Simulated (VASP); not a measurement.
# Mg16O15 (a cell with a defect) (vacancy hop of O) in VASP: a series of runs

The runs below take Mg16O15 (a cell with a defect) (vacancy hop of O) through single point, with PBE.

Everything below comes from runs of VASP 6.6.1. Logs are shortened: lines on timing, memory, paths and dates and some standing lists are left out, and cuts for length are marked.

**1. The cell of the first run**

The cell holds a defect, 31 atoms: a = 7.369 Å, b = 7.369 Å, c = 7.369 Å, α = 109.47°, β = 109.47°, γ = 109.47°.

**2. Single point, PBE**

INCAR

```
SYSTEM = Mg16O15
ALGO = Normal
EDIFF = 1E-6
ENCUT = 520
GGA = PE
GGA_COMPAT = .False.
ISIF = 2
ISMEAR = -1
LASPH = .True.
LCHARG = .False.
LREAL = Auto
LWAVE = .False.
NBANDS = 82
NELM = 120
PREC = Accurate
SIGMA = 0.01
```

KPOINTS

```
k-points
0
Gamma
  1 1 1
  0 0 0
```

POSCAR

```
Mg16O15
1.0
   -4.2543812300      4.2543812300      4.2543812300
    4.2543812300     -4.2543812300      4.2543812300
    4.2543812300      4.2543812300     -4.2543812300
Mg O
16 15
Direct
    0.0099573822      0.0114979118      0.0113219755
   -0.0035867731      0.2485281508      0.7481130223
    0.0116649161      0.4989098027      0.4987382149
   -0.0035828947      0.7483025916      0.2483166042
    0.2477764551     -0.0034111894      0.7519974885
    0.2527254710      0.2338680871      0.5175461203
    0.2527782401      0.5178176052      0.2336404394
    0.2477609417      0.7521963423     -0.0036347236
    0.5007839883      0.0005721161      0.5005141488
    0.4950855098      0.2486147674      0.2484251981
    0.5007855161      0.5007001923      0.0003568086
    0.4930654745      0.7444390450      0.7442464201
    0.7398100522     -0.0079159573      0.2478046614
    0.7398879719      0.2479998719     -0.0080419450
    0.7578653218      0.5045249553      0.7532222259
    0.7578468702      0.7533812385      0.5043373840
   -0.0066392734     -0.0035042699      0.4975685971
    0.1199485830      0.3135244417      0.3133749488
   -0.0066419765      0.4977938942     -0.0037355609
    0.0017091792      0.7510718545      0.7509053203
    0.2513371375     -0.0074000185      0.2489778049
    0.2513722777      0.2491529185     -0.0076175590
    0.2515900532      0.5031862178      0.7617650664
    0.2516281316      0.7620044666      0.5030335516
    0.5027627719      0.0015201976      0.0013694118
    0.5035813398      0.2519868207      0.7524219920
    0.5036035522      0.7526248418      0.2518066534
    0.7510892483      0.0015989399      0.7555191522
    0.7509358770      0.2497210388      0.4955949846
    0.7509351718      0.4957813806      0.2495536819
    0.7511014710      0.7557197689      0.0014462738
```

Potentials or basis: VASP PAW PBE potentials, release 64 (Mg, O).

On the command line:

```console
> cat potpaw_PBE.64/Mg/POTCAR potpaw_PBE.64/O/POTCAR > POTCAR
> mpirun -np 1 vasp_gam > vasp.out
```

OUTCAR:

```text
SYSTEM = Mg16O15
   EDIFF = 1E-6
   ENCUT = 520
   GGA = PE
   ISIF = 2
   ISMEAR = -1
   LASPH = .True.
   LREAL = Auto
   NELM = 120
   PREC = Accurate

 ion  position               nearest neighbor table
   1  0.010  0.011  0.011-  21 2.12  22 2.12  31 2.15  28 2.15  20 2.18  18 2.20  10 2.92   8 2.99
                             5 2.99   4 3.01   2 3.01  15 3.05  16 3.05  14 3.05  13 3.05   6 3.05
   2  0.996  0.249  0.748-  23 2.11  22 2.12  29 2.12  17 2.13  28 2.13  19 2.13   7 2.93   6 2.94
                            15 2.98  16 2.98   9 2.98   3 3.01  13 3.01  14 3.01   1 3.01   5 3.03
   3  0.012  0.499  0.499-  23 2.13  24 2.13  18 2.14  29 2.16  30 2.16  20 2.19  12 2.90   8 3.00
                             5 3.00   2 3.01   4 3.01  14 3.05   6 3.05  13 3.05   7 3.05  15 3.06
   4  0.996  0.748  0.248-  24 2.11  21 2.12  30 2.12  19 2.13  31 2.13  17 2.13   6 2.93   7 2.94
                            16 2.98  15 2.98  11 2.98   3 3.01  14 3.01   1 3.01  13 3.01   8 3.03
   5  0.248  0.997  0.752-  24 2.08  22 2.08  20 2.09  25 2.13  17 2.16  26 2.17   6 2.84   8 2.94
                            16 2.95  14 2.96  10 2.99   1 2.99  12 2.99   3 3.00   2 3.03   4 3.03
   6  0.253  0.234  0.518-  18 1.89  26 1.99  17 2.04  21 2.17  23 2.19   5 2.84   9 2.90  11 2.91
                             4 2.93   2 2.94  15 3.05   3 3.05   1 3.05  12 3.08  10 3.08  13 3.09
   7  0.253  0.518  0.234-  18 1.89  27 1.99  19 2.04  22 2.17  24 2.20   8 2.84  11 2.90   9 2.91
                             2 2.93   4 2.94  16 3.05   3 3.05   1 3.05  12 3.08  10 3.08  14 3.09
   8  0.248  0.752  0.996-  23 2.08  21 2.08  20 2.09  25 2.12  19 2.16  27 2.17   7 2.84   5 2.94
                            15 2.95  13 2.96  10 2.99   1 2.99  12 2.99   3 3.00   4 3.03   2 3.03
   9  0.501  0.001  0.501-  24 2.09  21 2.10  27 2.13  26 2.13  29 2.15  28 2.15   6 2.90   7 2.91
[... 16 lines left out ...]
  18  0.120  0.314  0.313-   6 1.89   7 1.89   3 2.14   1 2.20  14 2.76  13 2.76
  19  0.993  0.498  0.996-   7 2.04  15 2.07  14 2.12   4 2.13   2 2.13   8 2.16
  20  0.002  0.751  0.751-   8 2.09   5 2.09  15 2.10  16 2.10   1 2.18   3 2.19
  21  0.251  0.993  0.249-   8 2.08   9 2.10   1 2.12   4 2.12  10 2.13   6 2.17
  22  0.251  0.249  0.992-   5 2.08  11 2.10   1 2.12   2 2.12  10 2.13   7 2.17
  23  0.252  0.503  0.762-   8 2.08  11 2.09   2 2.11   3 2.13  12 2.13   6 2.19
  24  0.252  0.762  0.503-   5 2.08   9 2.09   4 2.11   3 2.13  12 2.13   7 2.20
  25  0.503  0.002  0.001-  13 2.10  14 2.10   8 2.12   5 2.13  10 2.14  12 2.15
  26  0.504  0.252  0.752-   6 1.99  14 2.04  11 2.12   9 2.13  15 2.15   5 2.17
  27  0.504  0.753  0.252-   7 1.99  13 2.04   9 2.13  11 2.13  16 2.15   8 2.17
  28  0.751  0.002  0.756-  14 2.10   2 2.13  12 2.14   9 2.15   1 2.15  16 2.15
  29  0.751  0.250  0.496-  13 2.10   2 2.12  10 2.14   9 2.15  15 2.15   3 2.16
  30  0.751  0.496  0.250-  14 2.10   4 2.12  10 2.14  11 2.15  16 2.15   3 2.16
  31  0.751  0.756  0.001-  13 2.10   4 2.13  12 2.15  11 2.15   1 2.15  15 2.15

  LATTYP: Found a body centered cubic cell.
 ALAT       =     8.5087624600

  Lattice vectors:

 A1 = (  -4.2543812300,   4.2543812300,   4.2543812300)
 A2 = (   4.2543812300,  -4.2543812300,   4.2543812300)
 A3 = (   4.2543812300,   4.2543812300,  -4.2543812300)

Analysis of symmetry for initial positions (statically):
=====================================================================
 Subroutine PRICEL returns:
 Original cell was already a primitive cell.

 Routine SETGRP: Setting up the symmetry group for a
 body centered cubic supercell.

 Subroutine GETGRP returns: Found  1 space group operations
 (whereof  1 operations were pure point group operations)
 out of a pool of 48 trial point group operations.

The static configuration has the point symmetry C_1 .

Analysis of symmetry for dynamics (positions and initial velocities):
=====================================================================
 Subroutine PRICEL returns:
 Original cell was already a primitive cell.

 Routine SETGRP: Setting up the symmetry group for a
 body centered cubic supercell.

 Subroutine GETGRP returns: Found  1 space group operations
 (whereof  1 operations were pure point group operations)
 out of a pool of 48 trial point group operations.

The dynamic configuration has the point symmetry C_1 .

 Subroutine INISYM returns: Found  1 space group operations
 (whereof  1 operations are pure point group operations),
 and found     1 'primitive' translations

----------------------------------------------------------------------------------------

                                     Primitive cell

  volume of cell :     308.0131

  direct lattice vectors                    reciprocal lattice vectors
    -4.254381230  4.254381230  4.254381230     0.000000000  0.117525904  0.117525904
     4.254381230 -4.254381230  4.254381230     0.117525904  0.000000000  0.117525904
     4.254381230  4.254381230 -4.254381230     0.117525904  0.117525904  0.000000000

  length of vectors
     7.368804445  7.368804445  7.368804445     0.166206727  0.166206727  0.166206727

  position of ions in fractional coordinates (direct lattice)
     0.009957382  0.011497912  0.011321976
     0.996413227  0.248528151  0.748113022
     0.011664916  0.498909803  0.498738215
     0.996417105  0.748302592  0.248316604
     0.247776455  0.996588811  0.751997489
     0.252725471  0.233868087  0.517546120
[... 23 lines left out ...]
     0.750935172  0.495781381  0.249553682
     0.751101471  0.755719769  0.001446274

  ion indices of the primitive-cell ions
   primitive index   ion index
                 1           1
                 2           2
                 3           3
                 4           4
                 5           5
                 6           6
[... 23 lines left out ...]
                30          30
                31          31

----------------------------------------------------------------------------------------

 KPOINTS: k-points

Automatic generation of k-mesh.
 Grid dimensions read from file:
 generate k-points for:    1    1    1

 Generating k-lattice:

  Cartesian coordinates                     Fractional coordinates (reciprocal lattice)
     0.000000000  0.117525904  0.117525904     1.000000000  0.000000000  0.000000000
     0.117525904  0.000000000  0.117525904     0.000000000  1.000000000  0.000000000
     0.117525904  0.117525904  0.000000000     0.000000000  0.000000000  1.000000000

  Length of vectors
     0.166206727  0.166206727  0.166206727

  Shift w.r.t. Gamma in fractional coordinates (k-lattice)
     0.000000000  0.000000000  0.000000000

 Subroutine IBZKPT returns following result:
 ===========================================

 Found      1 irreducible k-points:

 Following reciprocal coordinates:
            Coordinates               Weight
  0.000000  0.000000  0.000000      1.000000
   k-points           NKPTS =      1   k-points in BZ     NKDIM =      1   number of bands    NBANDS=     82
   number of dos      NEDOS =    301   number of ions     NIONS =     31
   total plane-waves  NPLWV = 175616
   dimension x,y,z NGX =    56 NGY =   56 NGZ =   56
   dimension x,y,z NGXF=   112 NGYF=  112 NGZF=  112
   ions per type =              16  15
   NGX,Y,Z   is equivalent  to a cutoff of  12.63, 12.63, 12.63 a.u.
   NGXF,Y,Z  is equivalent  to a cutoff of  25.27, 25.27, 25.27 a.u.
 SYSTEM =  Mg16O15
   PREC   = accura    normal or accurate (medium, high low for compatibility)
   ISTART =      0    job   : 0-new  1-cont  2-samecut
   ICHARG =      2    charge: 1-file 2-atom 10-const
   ISPIN  =      1    spin polarized calculation?
   LNONCOLLINEAR =      F non collinear calculations
   LSORBIT =      F    spin-orbit coupling
   LASPH  =      T    aspherical Exc in radial PAW
   ENCUT  =  520.0 eV  38.22 Ry    6.18 a.u.  13.70 13.70 13.70*2*pi/ulx,y,z
   NELM   =    120;   NELMIN=  2; NELMDL= -5     # of ELM steps
   EDIFF  = 0.1E-05   stopping-criterion for ELM
   LREAL  =      T    real-space projection
   EDIFFG = 0.1E-04   stopping-criterion for IOM
   NSW    =      0    number of steps for IOM
   IBRION =     -1    ionic relax: 0-MD 1-quasi-New 2-CG
   NFREE  =      0    steps in history (QN), initial steepest desc. (CG)
   ISIF   =      2    stress and relaxation
   ISYM   =      2    0-nonsym 1-usesym 2-fastsym
   POTIM  = 0.5000    time-step for ionic-motion
   TEBEG  =    0.0;   TEEND  =   0.0 temperature during run
   PSTRESS=    0.0 pullay stress
   NELECT =     122.0000    total number of electrons
   NUPDOWN=      -1.0000    fix difference up-down
   EMIN   =  10.00;   EMAX   =-10.00  energy-range for DOS
   EFERMI =   0.00;   METHOD = LEGACY
   ISMEAR =    -1;   SIGMA  =   0.01  broadening in eV -4-tet -1-fermi 0-gaus
   EFERMI_NEDOS =   21; number of points for ismear=-14 and -15
   IALGO  =     38    algorithm
   IMIX   =      4    mixing-type and parameters
     AMIX     =   0.40;   BMIX     =  1.00
     AMIX_MAG =   1.60;   BMIX_MAG =  1.00
  volume/ion in A,a.u.               =       9.94        67.05
  Fermi-wavevector in a.u.,A,eV,Ry     =   1.202278  2.271977 19.666858  1.445473
  Thomas-Fermi vector in A             =   2.338064
   LORBIT       =      0    0 simple, 1 ext, 2 COOP (PROOUT), +10 PAW based schemes
   GGA     = PE    functional components
   LHFCALC =     F    Hartree Fock is set to
   AEXX    =    0.0000 exact exchange contribution
   IVDW    =     0    specifies the selected vdW correction
   LEPSILON=     F    determine dielectric tensor
   LRPA    =     F    only Hartree local field effects (RPA)
 non-spin polarized calculation
  energy-cutoff  :      520.00
  volume of cell :      308.01
 maximum number of plane-waves:      4196
 NGX is ok and might be reduce to    54
   NGX = 27   NGY = 27   NGZ = 27

 number of electron     122.0000007 magnetization

 Free energy of the ion-electron system (eV)
  ---------------------------------------------------
  ext. energy  EPLUGINS =         0.00000000
  ---------------------------------------------------
  free energy    TOTEN  =      -177.66097181 eV

  energy without entropy =     -177.66097181  energy(sigma->0) =     -177.66097181

 E-fermi :   5.3473     XC(G=0): -10.8200

 val. band max:        5.0377234373   @ k =   0.0000   0.0000   0.0000
 cond. band min:       8.1945950161   @ k =   0.0000   0.0000   0.0000
 fundamental gap:      3.1568715788
 Fermi energy:         5.3473233715

 k-point     1 :       0.0000    0.0000    0.0000
  band No.  band energies     occupation
      1     -14.3068      2.00000
      2     -13.4489      2.00000
      3     -13.3580      2.00000
      4     -13.3274      2.00000
      5     -13.3067      2.00000
      6     -13.1909      2.00000
[... 65 lines left out ...]
     72      11.9419      0.00000
     73      11.9999      0.00000
 [bands above 73 left out]

------------------------ aborting loop because EDIFF is reached ----------------------------------------

  FORCE on cell =-STRESS in cart. coord.  units (eV):
  Direction    XX          YY          ZZ          XY          YZ          ZX
  --------------------------------------------------------------------------------------
  -------------------------------------------------------------------------------------
  Total        4.5565101      8.2153936      8.2048806     -0.0661955     -2.4288320     -0.0672774
  in kB       23.7013845     42.7336270     42.6789418     -0.3443258    -12.6339414     -0.3499536
  external PRESSURE =      36.3713178 kB  Pullay stress =       0.0000000 kB

 VOLUME and BASIS-vectors are now :
 -----------------------------------------------------------------------------
  energy-cutoff  :      520.00
  volume of cell :      308.01
      direct lattice vectors                 reciprocal lattice vectors
    -4.254381230  4.254381230  4.254381230     0.000000000  0.117525904  0.117525904
     4.254381230 -4.254381230  4.254381230     0.117525904  0.000000000  0.117525904
     4.254381230  4.254381230 -4.254381230     0.117525904  0.117525904  0.000000000

 POSITION                                       TOTAL-FORCE (eV/Angst)
 -----------------------------------------------------------------------------------
      0.05472      0.04161      0.04311         0.067827      0.066777      0.067289
      0.00097      6.36455      2.11370        -0.000334      0.060437      0.055626
      4.19475      0.04890      0.05036         0.013165      0.024457      0.025904
      0.00086      2.11201      6.36627         0.003966      0.055536      0.059470
      6.38502      0.01355      2.09472        -0.003316     -0.012051      0.076791
      2.12161      2.28206     -0.13168         0.032295     -0.154318      0.387505
[... 23 lines left out ...]
     -0.02382      2.14722      4.24231        -0.095508      0.060715      0.112044
      0.02580     -0.01349      6.40444         0.103600      0.109015      0.064641
 -----------------------------------------------------------------------------------
    total drift:                                0.001221      0.006520      0.006859

  FREE ENERGIE OF THE ION-ELECTRON SYSTEM (eV)
  ---------------------------------------------------
  free  energy   TOTEN  =      -177.6609718080 eV

  energy  without entropy=     -177.6609718080  energy(sigma->0) =     -177.66097181
```

Run time: 61 s. Hardware: 1 thread of Intel Xeon Platinum 8488C (Sapphire Rapids), shared host; peak memory 0.39 GiB.

What came out:

* Free energy: -177.6610 eV
* Pressure: 3.6 GPa
* Largest force: 3.113 eV/Å
* Band gap on the k mesh: 3.16 eV

Forces in eV/Å, atoms in the order of the input:
```
Mg   0.068  0.067  0.067
Mg   0.000  0.060  0.056
Mg   0.013  0.024  0.026
Mg   0.004  0.056  0.059
Mg  -0.003 -0.012  0.077
Mg   0.032 -0.154  0.388
Mg   0.033  0.394 -0.173
Mg  -0.003  0.077 -0.012
Mg   0.004  0.028  0.035
Mg  -0.125  0.157  0.157
Mg   0.002  0.035  0.028
Mg   0.189  0.193  0.192
Mg   0.008  0.167  0.053
Mg   0.009  0.048  0.165
Mg   0.006 -0.069  0.048
Mg   0.006  0.049 -0.065
O   -0.007  0.090  0.072
O   -0.154 -2.210 -2.187
O   -0.008  0.079  0.088
O    0.001  0.084  0.086
O    0.072  0.054  0.130
O    0.077  0.128  0.052
O   -0.118  0.021  0.173
O   -0.122  0.171  0.018
O    0.001  0.119  0.123
O   -0.004 -0.010  0.009
O   -0.004  0.006 -0.011
O    0.107  0.066  0.111
O   -0.093  0.111  0.060
O   -0.096  0.061  0.112
O    0.104  0.109  0.065
```

Caveat: the k points lie up to 1.04 Å⁻¹ apart.

[end of part 1 of 2]
